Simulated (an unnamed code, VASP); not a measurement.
Two plane-wave programs on Sc2Al

File POSCAR:

```
Sc2Al
1.0
    4.8926114005      0.0000000000      0.0000000000
   -2.4463057002      4.2371257637      0.0000000000
    0.0000000000      0.0000000000      6.1614205700
Sc Al
4 2
Direct
    0.0000000000      0.0000000000      0.0000000000
    0.0000000000      0.0000000000      0.5000000000
    0.3333333333      0.6666666667      0.7500000000
    0.6666666667      0.3333333333      0.2500000000
    0.3333333333      0.6666666667      0.2500000000
    0.6666666667      0.3333333333      0.7500000000
```

File INCAR.step1:

```
PREC = Accurate
ENCUT = 520
ISMEAR = 0
SIGMA = 0.01
LREAL = F
LASPH = T
NELM = 80
NBANDS = 34
GGA = PE
ALGO = Normal
EDIFF = 1E-4
LWAVE = T
LCHARG = F
```

File INCAR.step2:

```
PREC = Accurate
ENCUT = 520
EDIFF = 1E-7
ISMEAR = 0
SIGMA = 0.01
LREAL = F
LASPH = T
NELM = 80
ALGO = Normal
ISIF = 2
LWAVE = F
LCHARG = T
METAGGA = R2SCAN
LMIXTAU = T
LELF = T
LVHAR = T
NBANDS = 34
ISTART = 1
```

The input KPOINTS:

```
regular mesh
0
Gamma
  12 12 6
```

Input for the unnamed code:

```yaml
crystal:
  lattice:
    - [4.8926114005, 0.0, 0.0]
    - [-2.4463057002, 4.2371257637, 0.0]
    - [0.0, 0.0, 6.16142057]
  atoms:
    - { symbol: Sc, position: [0.0, 0.0, 0.0] }
    - { symbol: Sc, position: [0.0, 0.0, 0.5] }
    - { symbol: Sc, position: [0.3333333333, 0.6666666667, 0.75] }
    - { symbol: Sc, position: [0.6666666667, 0.3333333333, 0.25] }
    - { symbol: Al, position: [0.3333333333, 0.6666666667, 0.25] }
    - { symbol: Al, position: [0.6666666667, 0.3333333333, 0.75] }
basis:
  ecutwfc: 500
kpoints:
  mp_grid: { grid: [12, 12, 6] }
hamiltonian:
  xc: r2scan
scf:
  occupations: { method: gaussian, width: 0.01 }
output:
  forces: true
  stress: true
  eigenvalues: true
```

Alike in both runs: task single point; functional r2SCAN; k mesh 12 × 12 × 6; occupations gaussian, width 0.01 eV; no spin polarisation.

|  | VASP | unnamed code |
| --- | --- | --- |
| version | VASP 6.6.1 | unnamed code |
| potentials or method | VASP PAW PBE potentials, release 64 (Sc_sv, Al) | scalar-relativistic, plane waves, PAW |
| plane-wave cutoff (eV) | 520 | 500 |
| valence electrons in the cell | 50 | 50 |

|  | VASP | unnamed code | unnamed code less VASP |
| --- | --- | --- | --- |
| gap on the k mesh at the Fermi level (eV) | none | none | - |
| pressure (GPa) | 0.1 | -0.1 | -0.19 |

VASP's potentials were made for PBE, not for r2SCAN. A gap of «none» marks a metal or a gap that the smearing closes. With one functional, cell and mesh, what is left measures potentials, basis and numerics.

Run times:

|  | unnamed code | VASP |
| --- | --- | --- |
| wall time | 53 s | not given |
| run on | 1 thread | 1 core |
| processor | Intel Xeon Platinum 8259CL (Skylake/Cascade Lake) | Intel Xeon Platinum 8259CL (Skylake/Cascade Lake) |
| launch command | `dft run input.yaml --threads 1 --pin off --max-ram 2560MiB --backend cpu --events-out ev --progress --plain --runs-dir out` | `mpirun -np 1 vasp_std > vasp.out` |

Each run was timed once on a shared host, so it is rough. A run may also have computed things that aren't shown. The unnamed code was a development build.
